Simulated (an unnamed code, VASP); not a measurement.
## Two plane-wave programs on Cs4Sn2I11

```xyz
17
Lattice="5.6413 -5.6413 0.0000 -5.6413 -5.6413 0.0000 0.0000 0.0000 -11.2826" Properties=species:S:1:pos:R:3 pbc="T T T"
Cs    2.7872   -2.7202   -2.9442
Cs   -2.8541   -2.9211   -8.3383
Cs    2.7872   -2.7202   -8.3383
Cs   -2.8541   -2.9211   -2.9442
Sn    0.0583   -5.6413   -5.6413
Sn    0.2861    0.0000    0.0000
I    -2.8579   -5.6413   -5.6413
I    -0.0437   -2.8600    0.0000
I     0.0032   -8.5221   -5.6413
I    -0.0437   -8.4225    0.0000
I     0.0032   -2.7605   -5.6413
I    -2.6034   -5.6413    0.0000
I     2.9293   -5.6413   -5.6413
I     0.0978   -5.6413   -8.5389
I    -0.2934    0.0000   -2.7979
I     0.0978   -5.6413   -2.7437
I    -0.2934    0.0000   -8.4846
```

Change from the starting cell: I vacancy (site e), charge +0, atoms relaxed at the host's cell.

Alike in both runs: functional LDA; k mesh 3 × 3 × 3; occupations gaussian, width 0.1 eV; no spin polarisation.

The unnamed code relaxed the structure, and its values are those at the end. VASP's run is a single point on that final structure, the one shown.

|  | VASP | unnamed code |
| --- | --- | --- |
| version | VASP 6.6.1 | unnamed code |
| potentials or method | VASP PAW LDA potentials, release 64 (Cs_sv, Sn_d, I) | scalar-relativistic, plane waves, PAW |
| plane-wave cutoff (eV) | 400 | 420 |
| valence electrons in the cell | 141 | 251 |

```csv
,VASP,unnamed code,unnamed code less VASP
gap on the k mesh at the Fermi level (eV),none,none,-
rms of the force components (eV/Å),0.004,0.004,-0.0001
```

LDA's correlation is that of Perdew and Zunger in VASP and of Perdew and Wang (1992) in the unnamed code. A gap of «none» marks a metal or a gap that the smearing closes. VASP's potentials hold 141 valence electrons a cell and the unnamed code's 251, so a difference there can come from the potentials and not from the codes.

Neither program's run includes spin-orbit coupling.

How long it took:

|  | unnamed code | VASP |
| --- | --- | --- |
| wall time | 106 s | not given |
| run on | 4 threads | 1 core |
| processor | Intel Xeon 6975P-C (Granite Rapids) | virtual AMD Turin |
| launch command | `dft run input.yaml --threads 4 --pin off --max-ram 8192MiB --backend cpu --events-out ev --progress --plain --runs-dir out` | `mpirun -np 1 vasp_std > vasp.out` |

Each time is that of a single run on a host shared with other jobs, which can slow it. The unnamed code's time covers its whole relaxation, of 6 steps. The unnamed code was a development build. These times show the scale of the cost.
